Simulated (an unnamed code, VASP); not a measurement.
**One calculation of W, two programs**

```
W
1.0
    -1.56769    1.56769    1.56769
     1.56769   -1.56769    1.56769
     1.56769    1.56769   -1.56769
W
1
Cartesian
  0.0000 0.0000 0.0000
```

Alike in both runs: task single point; functional LDA; k mesh 14 × 14 × 14; occupations methfessel-paxton of order 1, width 0.3 eV; no spin polarisation.

|  | VASP | unnamed code |
| --- | --- | --- |
| version | VASP 6.6.1 | unnamed code |
| potentials or method | VASP PAW LDA potentials, release 64 (W_sv), cutoff 520 eV | plane waves (420 eV) with PAW, scalar-relativistic |
| valence electrons in the cell | 14 | 14 |

```tsv
	VASP	unnamed code	unnamed code less VASP
pressure (GPa)	1.9	0.0	-1.93
```

LDA's correlation is that of Perdew and Zunger in VASP and of Perdew and Wang (1992) in the unnamed code.

Neither program's run includes spin-orbit coupling.

Time and hardware:

- unnamed code: 0.52 s of wall time on 2 threads of an Arm Neoverse V2, started by `dft run input.yaml --threads 2 --pin off --max-ram 5120MiB --backend cpu --events-out ev --progress --plain --runs-dir out`.

Each time is that of a single run on a shared host, so it is rough. A run may also have computed things that aren't shown. The unnamed code was a development build.
